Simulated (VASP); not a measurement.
Here is a VASP 6.6.1 calculation.

Contents of INCAR:

```
SYSTEM = Al
PREC     = Accurate       ! precision mode
ENCUT    = 520            ! plane-wave cutoff, eV
EDIFF    = 1E-7           ! SCF threshold, eV
ISMEAR   = 0              ! smearing method
SIGMA    = 0.05           ! smearing width, eV
LREAL    = Auto         
LASPH    = .TRUE.         ! aspherical terms in the spheres
NELM     = 60             ! most SCF steps
ALGO     = Normal         ! electronic algorithm
ISIF     = 2              ! what is computed and relaxed
LWAVE    = .FALSE.        ! write WAVECAR
LCHARG   = .TRUE.         ! write CHGCAR
GGA      = PE             ! functional
LELF     = .TRUE.         ! ELF
LVHAR    = .TRUE.       
NBANDS   = 68             ! bands
```

Contents of KPOINTS:

```
regular mesh
0
G
  3 3 3
  0 0 0
```

POSCAR

```
Al
1.0
    8.1000000000      0.0000000000      0.0000000000
    0.0000000000      8.1000000000      0.0000000000
    0.0000000000      0.0000000000      8.1000000000
Al
31
Direct
    0.4969703704      0.0058644444      0.0007713580
    0.7445990123      0.2530620988      0.0007646914
    0.7513961728     -0.0013914815      0.2519719753
    0.0006788889      0.0002035802      0.0007487654
    0.3431009877      0.3421586420      0.0005702469
    0.7493667901      0.7488140741      0.0007472840
    0.2492337037      0.0042534568      0.2459272840
    0.5078939506      0.2451260494      0.2683477778
    0.7475559259      0.5008722222      0.2466811111
    0.5006160494     -0.0078406173      0.5007749383
    0.7599798765      0.2489614815      0.5007760494
    0.7513582716     -0.0013396296      0.7495320988
    0.0062923457      0.4965775309      0.0007285185
    0.2534072840      0.7443590123      0.0007209877
    0.0046627160      0.2488056790      0.2458191358
    0.2456966667      0.5072475309      0.2677660494
    0.5012816049      0.7471187654      0.2465664198
    0.0002649383     -0.0002041975      0.5007472840
    0.2482846914      0.2479300000      0.5007253086
    0.5028732099      0.5025681481      0.5007248148
    0.7500692593      0.7496609877      0.5007408642
    0.2492330864      0.0042385185      0.7555138272
    0.5078197531      0.2452076543      0.7332120988
    0.7475751852      0.5008795062      0.7547520988
   -0.0008956790      0.7508764198      0.2520053086
   -0.0071104938      0.5001828395      0.5007020988
    0.2493890123      0.7592107407      0.5006981481
    0.0046829630      0.2488244444      0.7556591358
    0.2456114815      0.5073614815      0.7335498765
    0.5012804938      0.7471227160      0.7549003704
   -0.0009238272      0.7509161728      0.7494333333
```

Potentials or basis: VASP PAW PBE potentials, release 64 (Al).

Launch:

```sh
$ cat potpaw_PBE.64/Al/POTCAR > POTCAR
$ mpirun -np 1 vasp_std > vasp.out
```

Question: Predict the largest force.

Answer: 0.506 eV/Å.

Question: What does it give for the pressure?

Answer: -0.7 GPa.

Forces in eV/Å, atoms in the order of the input:
```
Al   0.015  0.001 -0.001
Al   0.020  0.001 -0.001
Al   0.010  0.005  0.005
Al   0.011  0.010  0.004
Al  -0.358 -0.358  0.006
Al  -0.001 -0.001  0.002
Al   0.009  0.019 -0.005
Al   0.013  0.034 -0.032
Al   0.014  0.007  0.001
Al   0.004  0.025  0.000
Al   0.015  0.005 -0.001
Al   0.012  0.004 -0.002
Al   0.001  0.014 -0.001
Al   0.002  0.020 -0.001
Al   0.018  0.009 -0.004
Al   0.032  0.017 -0.018
Al   0.008  0.014  0.002
Al   0.011  0.005  0.005
Al   0.007  0.007  0.002
Al   0.018  0.018 -0.001
Al   0.008  0.002  0.005
Al   0.009  0.020  0.003
Al   0.017  0.031  0.021
Al   0.014  0.006 -0.003
Al   0.006  0.010  0.005
Al   0.022  0.005  0.002
Al   0.005  0.018  0.000
Al   0.018  0.010  0.002
Al   0.031  0.015  0.017
Al   0.007  0.015 -0.004
Al   0.004  0.012 -0.005
```

Timing: the PBE single point behind this (31 atoms in its input) took 18 min on one MPI rank of virtual AMD Turin. The host was shared with other jobs, which can slow a run.
